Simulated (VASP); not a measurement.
# YbCrO2 (R-3m) in VASP: single point with PBE

Aim: the single point of YbCrO2 with PBE.

Everything below comes from runs of VASP 6.6.1. Logs are shortened: lines on timing, memory, paths and dates and some standing lists are left out, and cuts for length are marked.

## Step 1: The cell of the first run

The structure is trigonal, space group R-3m (No. 166). The conventional cell has a = 3.516 Å, b = 3.516 Å, c = 16.406 Å, α = 90.00°, β = 90.00°, γ = 120.00°. Cr (site symmetry -3m) has 2 O at 1.77 Å within 2.4 Å. Yb (site symmetry -3m) has 6 O at 2.25 Å within 3.0 Å. O (site symmetry 3m) has 1 Cr at 1.77 Å and 3 Yb at 2.25 Å within 2.4 Å.

## Step 2: Single point, PBE

File INCAR:

```
SYSTEM = YbCrO2
  PREC = Accurate
  ENCUT = 600
  EDIFF = 1E-6
  ISMEAR = -1
  SIGMA = 0.1
  LREAL = .FALSE.
  LASPH = .TRUE.
  NELM = 200
  ALGO = Normal
  ISIF = 2
  LWAVE = .FALSE.
  LCHARG = .FALSE.
  GGA = PE
  NBANDS = 33
  GGA_COMPAT = .FALSE.
  LMAXMIX = 6
```

File KPOINTS:

```
Automatic mesh
0
G
  6 6 6
  0 0 0
```

File POSCAR:

```
YbCrO2
1.0
    1.7577577600      3.0445231800      0.0000000000
   -1.7577577600      3.0445231800      0.0000000000
    0.0000000000     -2.0296814600      5.4685761500
Cr Yb O
1 1 2
Direct
    0.0000000000      0.0000000000      0.0000000000
    0.5000000000      0.5000000000      0.5000000000
    0.1080000000      0.1080000000      0.3240000000
    0.8920000000      0.8920000000      0.6760000000
```

Potentials or basis: VASP PAW PBE potentials, release 64 (Cr_sv, Yb, O).

Command:

```console
$ cat potpaw_PBE.64/Cr_sv/POTCAR potpaw_PBE.64/Yb/POTCAR potpaw_PBE.64/O/POTCAR > POTCAR
$ mpirun -np 1 vasp_std > vasp.out
```

OUTCAR:

```text
SYSTEM = YbCrO2
   PREC = Accurate
   ENCUT = 600
   EDIFF = 1E-6
   ISMEAR = -1
   LREAL = .FALSE.
   LASPH = .TRUE.
   NELM = 200
   ISIF = 2
   GGA = PE

 ion  position               nearest neighbor table
   1  0.000  0.000  0.000-   3 1.77   4 1.77
   2  0.500  0.500  0.500-   3 2.25   4 2.25   3 2.25   3 2.25   4 2.25   4 2.25
   3  0.108  0.108  0.324-   1 1.77   2 2.25   2 2.25   2 2.25
   4  0.892  0.892  0.676-   1 1.77   2 2.25   2 2.25   2 2.25

  LATTYP: Found a trigonal (rhomboedric) cell.
 ALAT       =     5.8330901903
 COS(alpha) =     0.8183854410

  Lattice vectors:

 A1 = (   1.7577577600,   1.0148417200,   5.4685761500)
 A2 = (  -1.7577577600,   1.0148417200,   5.4685761500)
 A3 = (   0.0000000000,  -2.0296814600,   5.4685761500)

Analysis of symmetry for initial positions (statically):
=====================================================================
 Subroutine PRICEL returns:
 Original cell was already a primitive cell.

 Routine SETGRP: Setting up the symmetry group for a
 trigonal (rhombohedral) supercell.

 Subroutine GETGRP returns: Found 12 space group operations
 (whereof 12 operations were pure point group operations)
 out of a pool of 12 trial point group operations.

The static configuration has the point symmetry D_3d.

Analysis of symmetry for dynamics (positions and initial velocities):
=====================================================================
 Subroutine PRICEL returns:
 Original cell was already a primitive cell.

 Routine SETGRP: Setting up the symmetry group for a
 trigonal (rhombohedral) supercell.

 Subroutine GETGRP returns: Found 12 space group operations
 (whereof 12 operations were pure point group operations)
 out of a pool of 12 trial point group operations.

The dynamic configuration has the point symmetry D_3d.

 Subroutine INISYM returns: Found 12 space group operations
 (whereof 12 operations are pure point group operations),
 and found     1 'primitive' translations

----------------------------------------------------------------------------------------

                                     Primitive cell

  volume of cell :      58.5305

  direct lattice vectors                    reciprocal lattice vectors
     1.757757760  3.044523180  0.000000000     0.284453303  0.164229329  0.060954299
    -1.757757760  3.044523180  0.000000000    -0.284453303  0.164229329  0.060954299
     0.000000000 -2.029681460  5.468576150     0.000000000  0.000000000  0.182862956

  length of vectors
     3.515513296  3.515513296  5.833089399     0.334066431  0.334066431  0.182862956

  position of ions in fractional coordinates (direct lattice)
     0.000000000  0.000000000  0.000000000
     0.500000000  0.500000000  0.500000000
     0.108000000  0.108000000  0.324000000
     0.892000000  0.892000000  0.676000000

  ion indices of the primitive-cell ions
   primitive index   ion index
                 1           1
                 2           2
                 3           3
                 4           4

----------------------------------------------------------------------------------------

 KPOINTS: Automatic mesh

Automatic generation of k-mesh.
 Grid dimensions read from file:
 generate k-points for:    6    6    6

 Generating k-lattice:

  Cartesian coordinates                     Fractional coordinates (reciprocal lattice)
     0.047408884  0.027371555  0.010159050     0.166666667  0.000000000  0.000000000
    -0.047408884  0.027371555  0.010159050     0.000000000  0.166666667  0.000000000
     0.000000000  0.000000000  0.030477159     0.000000000  0.000000000  0.166666667

  Length of vectors
     0.055677739  0.055677739  0.030477159

  Shift w.r.t. Gamma in fractional coordinates (k-lattice)
     0.000000000  0.000000000  0.000000000

 Subroutine IBZKPT returns following result:
 ===========================================

 Found     32 irreducible k-points:

 Following reciprocal coordinates:
            Coordinates               Weight
  0.000000  0.000000  0.000000      1.000000
  0.166667  0.000000 -0.000000      6.000000
  0.333333 -0.000000  0.000000      6.000000
  0.500000  0.000000  0.000000      3.000000
  0.166667  0.166667 -0.000000      6.000000
  0.333333  0.166667  0.000000     12.000000
[... 16 lines left out ...]
  0.333333  0.333333  0.166667      6.000000
  0.500000  0.333333  0.166667     12.000000
 [... further k-points ...]
   k-points           NKPTS =     32   k-points in BZ     NKDIM =     32   number of bands    NBANDS=     33
   number of dos      NEDOS =    301   number of ions     NIONS =      4
   total plane-waves  NPLWV =  37632
   dimension x,y,z NGX =    28 NGY =   28 NGZ =   48
   dimension x,y,z NGXF=    56 NGYF=   56 NGZF=   96
   ions per type =               1   1   2
   NGX,Y,Z   is equivalent  to a cutoff of  13.24, 13.24, 13.68 a.u.
   NGXF,Y,Z  is equivalent  to a cutoff of  26.48, 26.48, 27.36 a.u.
 SYSTEM =  YbCrO2
   PREC   = accura    normal or accurate (medium, high low for compatibility)
   ISTART =      0    job   : 0-new  1-cont  2-samecut
   ICHARG =      2    charge: 1-file 2-atom 10-const
   ISPIN  =      1    spin polarized calculation?
   LNONCOLLINEAR =      F non collinear calculations
   LSORBIT =      F    spin-orbit coupling
   LASPH  =      T    aspherical Exc in radial PAW
   ENCUT  =  600.0 eV  44.10 Ry    6.64 a.u.   7.02  7.02 11.65*2*pi/ulx,y,z
   NELM   =    200;   NELMIN=  2; NELMDL= -5     # of ELM steps
   EDIFF  = 0.1E-05   stopping-criterion for ELM
   LREAL  =      F    real-space projection
   EDIFFG = 0.1E-04   stopping-criterion for IOM
   NSW    =      0    number of steps for IOM
   IBRION =     -1    ionic relax: 0-MD 1-quasi-New 2-CG
   NFREE  =      0    steps in history (QN), initial steepest desc. (CG)
   ISIF   =      2    stress and relaxation
   ISYM   =      2    0-nonsym 1-usesym 2-fastsym
   POTIM  = 0.5000    time-step for ionic-motion
   TEBEG  =    0.0;   TEEND  =   0.0 temperature during run
   PSTRESS=    0.0 pullay stress
   NELECT =      50.0000    total number of electrons
   NUPDOWN=      -1.0000    fix difference up-down
   EMIN   =  10.00;   EMAX   =-10.00  energy-range for DOS
   EFERMI =   0.00;   METHOD = LEGACY
   ISMEAR =    -1;   SIGMA  =   0.10  broadening in eV -4-tet -1-fermi 0-gaus
   EFERMI_NEDOS =   21; number of points for ismear=-14 and -15
   IALGO  =     38    algorithm
   IMIX   =      4    mixing-type and parameters
     AMIX     =   0.40;   BMIX     =  1.00
     AMIX_MAG =   1.60;   BMIX_MAG =  1.00
  volume/ion in A,a.u.               =      14.63        98.75
  Fermi-wavevector in a.u.,A,eV,Ry     =   1.553355  2.935415 32.829646  2.412911
  Thomas-Fermi vector in A             =   2.657598
   LORBIT       =      0    0 simple, 1 ext, 2 COOP (PROOUT), +10 PAW based schemes
   GGA     = PE    functional components
   LHFCALC =     F    Hartree Fock is set to
   AEXX    =    0.0000 exact exchange contribution
   IVDW    =     0    specifies the selected vdW correction
   LEPSILON=     F    determine dielectric tensor
   LRPA    =     F    only Hartree local field effects (RPA)
 non-spin polarized calculation
  energy-cutoff  :      600.00
  volume of cell :       58.53
 maximum number of plane-waves:      1963
   NGX = 13   NGY = 13   NGZ = 23

 number of electron      50.0000016 magnetization

 Free energy of the ion-electron system (eV)
  ---------------------------------------------------
  ext. energy  EPLUGINS =         0.00000000
  ---------------------------------------------------
  free energy    TOTEN  =       -30.57407414 eV

  energy without entropy =      -30.37909093  energy(sigma->0) =      -30.47658254

 E-fermi :   4.7771     XC(G=0): -10.9814

 val. band max:        4.7693827465   @ k =   0.3333   0.3333   0.1667
 cond. band min:       4.7865067913   @ k =   0.5000   0.5000   0.0000
 fundamental gap:      0.0171240448
 Fermi energy:         4.7771032872

 k-point     1 :       0.0000    0.0000    0.0000
  band No.  band energies     occupation
      1     -67.5297      2.00000
      2     -46.6521      2.00000
      3     -39.6534      2.00000
      4     -38.4855      2.00000
      5     -38.4855      2.00000
      6     -19.3442      2.00000
[... 25 lines left out ...]
     32      10.0794      0.00000
     33      11.4251      0.00000

 k-point     2 :       0.1667    0.0000   -0.0000
  band No.  band energies     occupation
      1     -67.5294      2.00000
      2     -46.6445      2.00000
      3     -39.6530      2.00000
      4     -38.4907      2.00000
      5     -38.4869      2.00000
      6     -19.2773      2.00000
[... 25 lines left out ...]
     32      10.9607      0.00000
     33      11.2361      0.00000

 k-point     3 :       0.3333   -0.0000    0.0000
  band No.  band energies     occupation
      1     -67.5287      2.00000
      2     -46.6293      2.00000
      3     -39.6516      2.00000
      4     -38.5007      2.00000
      5     -38.4896      2.00000
      6     -19.7249      2.00000
[... 25 lines left out ...]
     32      11.0611      0.00000
     33      11.8527      0.00000

 k-point     4 :       0.5000    0.0000    0.0000
  band No.  band energies     occupation
      1     -67.5284      2.00000
      2     -46.6217      2.00000
      3     -39.6510      2.00000
      4     -38.5055      2.00000
      5     -38.4908      2.00000
      6     -19.9578      2.00000
[... 25 lines left out ...]
     32      11.4015      0.00000
     33      12.1260      0.00000

 k-point     5 :       0.1667    0.1667   -0.0000
  band No.  band energies     occupation
      1     -67.5294      2.00000
      2     -46.6445      2.00000
      3     -39.6530      2.00000
      4     -38.4906      2.00000
      5     -38.4869      2.00000
      6     -19.2737      2.00000
[... 604 lines left out ...]
 k-point    22 :      -0.3333    0.1667    0.1667
  band No.  band energies     occupation
      1     -67.5284      2.00000
      2     -46.6217      2.00000
      3     -39.6511      2.00000
      4     -38.5031      2.00000
      5     -38.4935      2.00000
      6     -19.7941      2.00000
[... 25 lines left out ...]
     32      10.8562      0.00000
     33      11.8144      0.00000

 k-point    23 :       0.3333    0.3333    0.1667
  band No.  band energies     occupation
      1     -67.5287      2.00000
      2     -46.6294      2.00000
      3     -39.6515      2.00000
      4     -38.5008      2.00000
      5     -38.4896      2.00000
      6     -19.6885      2.00000
[... 25 lines left out ...]
     32      11.1134      0.00000
     33      11.8552      0.00000

 k-point    24 :       0.5000    0.3333    0.1667
  band No.  band energies     occupation
      1     -67.5284      2.00000
      2     -46.6217      2.00000
      3     -39.6510      2.00000
      4     -38.5031      2.00000
      5     -38.4934      2.00000
      6     -19.7742      2.00000
[... 25 lines left out ...]
     32      10.5846      0.00000
     33      12.1260      0.00000

 [... further k-points ...]

------------------------ aborting loop because EDIFF is reached ----------------------------------------

  FORCE on cell =-STRESS in cart. coord.  units (eV):
  Direction    XX          YY          ZZ          XY          YZ          ZX
  --------------------------------------------------------------------------------------
  -------------------------------------------------------------------------------------
  Total        1.1457109      1.1457090      1.4346475      0.0000000      0.0000002      0.0000000
  in kB       31.3619507     31.3618978     39.2711150      0.0000000      0.0000047      0.0000000
  external PRESSURE =      33.9983212 kB  Pullay stress =       0.0000000 kB

 VOLUME and BASIS-vectors are now :
 -----------------------------------------------------------------------------
  energy-cutoff  :      600.00
  volume of cell :       58.53
      direct lattice vectors                 reciprocal lattice vectors
     1.757757760  3.044523180  0.000000000     0.284453303  0.164229329  0.060954299
    -1.757757760  3.044523180  0.000000000    -0.284453303  0.164229329  0.060954299
     0.000000000 -2.029681460  5.468576150     0.000000000  0.000000000  0.182862956

 POSITION                                       TOTAL-FORCE (eV/Angst)
 -----------------------------------------------------------------------------------
      0.00000      0.00000      0.00000        -0.000000     -0.000000      0.000000
      0.00000      2.02968      2.73429         0.000000     -0.000000      0.000000
      0.00000      0.00000      1.77182         0.000000     -0.000000     -0.777653
      0.00000      4.05936      3.69676         0.000000      0.000000      0.777653
 -----------------------------------------------------------------------------------
    total drift:                               -0.000000      0.000000      0.000000

  FREE ENERGIE OF THE ION-ELECTRON SYSTEM (eV)
  ---------------------------------------------------
  free  energy   TOTEN  =       -30.5740741401 eV

  energy  without entropy=      -30.3790909347  energy(sigma->0) =      -30.47658254
```

It took 12 min on 1 thread of Intel Xeon Platinum 8375C at 2.90GHz (Ice Lake), shared host; peak memory 0.22 GiB.

Results:

```
Free energy            : -30.5741 eV
Pressure               : 3.4 GPa
Largest force          : 0.778 eV/Å
Band gap on the k mesh : zero (bands 25 and 26 overlap by 0.75 eV)
```

Forces in eV/Å, atoms in the order of the input:
```
Cr   0.000  0.000  0.000
Yb   0.000  0.000  0.000
O    0.000  0.000 -0.778
O    0.000  0.000  0.778
```

Levels at points of the mesh, in eV from the Fermi level:
| k point | band 21 | band 22 | band 23 | band 24 | band 25 | band 26 | band 27 | band 28 | band 29 | band 30 |
| --- | --- | --- | --- | --- | --- | --- | --- | --- | --- | --- |
| (0.00, 0.00, 0.00) | -0.56 | -0.35 | -0.35 | -0.34 | -0.31 | -0.31 | 0.08 | 0.08 | 3.49 | 5.15 |
| (0.50, 0.00, 0.00) | -0.58 | -0.53 | -0.52 | -0.46 | 0.43 | 0.59 | 0.61 | 1.25 | 1.49 | 3.76 |
| (0.50, 0.50, 0.00) | -0.56 | -0.54 | -0.44 | -0.41 | 0.01 | 0.36 | 0.43 | 1.04 | 2.33 | 4.60 |
| (0.00, 0.00, 0.50) | -0.56 | -0.51 | -0.51 | -0.42 | -0.25 | -0.25 | 0.83 | 0.83 | 2.55 | 4.94 |

Caveat: the cell stands under pressure; spin-orbit coupling is left out, which moves the levels of the heavy elements; the run has no spin polarisation; semilocal functionals often make such compounds metallic where correlation or magnetic order opens a gap, which also shifts bond lengths. With open d or f shells a metallic result of PBE can be an artefact of self-interaction; +U or a hybrid may open a gap.
